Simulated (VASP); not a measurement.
Write the native input for VASP 6.6.1 that does the following.

```
Task                   : single point
Functional             : PBE
Potentials or basis    : VASP PAW PBE potentials, release 64 (Pb_d)
Cutoff                 : 500 eV
k mesh                 : 14 × 14 × 14
Occupations            : gaussian, width 0.05 eV
Spin                   : no spin polarisation
Dipole correction      : no
Further INCAR settings : ALGO = Normal; EDIFF = 1e-06; NBANDS = 13
```

The structure of Pb lies in POSCAR:

```
Pb
1.0
    0.0000000000      2.4882806273      2.4882806273
    2.4882806273      0.0000000000      2.4882806273
    2.4882806273      2.4882806273      0.0000000000
Pb
1
Direct
    0.0000000000      0.0000000000      0.0000000000
```

One way to write it, as run:

INCAR

```
PREC = Accurate
ENCUT = 500
EDIFF = 1E-6
ISMEAR = 0
SIGMA = 0.05
LREAL = F
LASPH = T
NELM = 120
ALGO = Normal
ISIF = 2
LWAVE = F
LCHARG = T
GGA = PE
LELF = T
LVHAR = T
NBANDS = 13
GGA_COMPAT = F
```

KPOINTS

```
Automatic mesh
0
Gamma
  14 14 14
```

Potentials or basis: VASP PAW PBE potentials, release 64 (Pb_d).

Command:

```sh
$ cat potpaw_PBE.64/Pb_d/POTCAR > POTCAR
$ mpirun -np 1 vasp_std > vasp.out
```

Results of the run:

| Item | Value |
| --- | --- |
| Pressure | 1.6 GPa |
| Band gap on the k mesh | zero (bands 7 and 8 overlap by 8.82 eV) |

Caveat: spin-orbit coupling is left out, which moves the levels of the heavy elements.

Run time: 26 s on 1 thread of Intel Xeon 8481C, with other jobs on the host, peak memory 0.18 GiB.
